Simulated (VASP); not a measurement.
Set up this calculation in VASP 6.6.1, as the native input.

```
Task                   : relaxation of cell and atoms
Functional             : PBE
Potentials or basis    : VASP PAW PBE potentials, release 64 (Mg, Hf_pv, O)
Cutoff                 : 600 eV
k mesh                 : 12 × 12 × 12
Occupations            : gaussian, width 0.1 eV
Spin                   : no spin polarisation
Dipole correction      : no
Further INCAR settings : ALGO = Normal; EDIFF = 1e-07; IBRION = 2; EDIFFG = -0.01; NSW = 100; ISIF = 3
```

The structure of Hf2MgO lies in POSCAR:

```
Hf2MgO
1.0
    4.9611315326      0.0000000000      0.0000000000
   -2.4805657663      4.2964659388      0.0000000000
    0.0000000000      0.0000000000      3.6288001233
Mg Hf O
1 2 1
Direct
    0.0000000000      0.0000000000      0.5000000000
    0.3333333333      0.6666666667      0.0000000000
    0.6666666667      0.3333333333      0.0000000000
    0.0000000000      0.0000000000      0.0000000000
```

The input as run:

INCAR

```
SYSTEM = Hf2MgO
PREC = Accurate
ENCUT = 600
EDIFF = 1E-7
ISMEAR = 0
SIGMA = 0.1
LREAL = .FALSE.
LASPH = .TRUE.
NELM = 120
ALGO = Normal
ISIF = 3
LWAVE = .FALSE.
LCHARG = .FALSE.
GGA = PE
IBRION = 2
NSW = 100
EDIFFG = -0.01
GGA_COMPAT = .FALSE.
NELMIN = 4
```

KPOINTS

```
regular mesh
0
G
  12 12 12
  0 0 0
```

Potentials or basis: VASP PAW PBE potentials, release 64 (Mg, Hf_pv, O).

Command:

```sh
$ cat potpaw_PBE.64/Mg/POTCAR potpaw_PBE.64/Hf_pv/POTCAR potpaw_PBE.64/O/POTCAR > POTCAR
$ mpirun -np 1 vasp_std > vasp.out
```

It gave:

```yaml
Relaxed_volume: 19.23 Å³/atom
Relaxed_cell: a = 4.946 Å, b = 4.946 Å, c = 3.632 Å, α = 90.00°, β = 90.00°, γ = 120.00°
Space_group_after_relaxing_to_0.05_Å: P6/mmm (No. 191)
Energy_gained_by_relaxing: 0.2 meV/atom
Ionic_steps: 5
Pressure_after_relaxing: 0.0 GPa
Band_gap_on_the_k_mesh: zero (band 14 reaches 4.35 eV, above the bottom of band 15 at 3.31 eV)
```

Caveat: spin-orbit coupling is left out, which moves the levels of the heavy elements.

Wall time 13 min on 1 thread of Intel Xeon 8259CL, with other jobs on the host, peak memory 0.41 GiB.
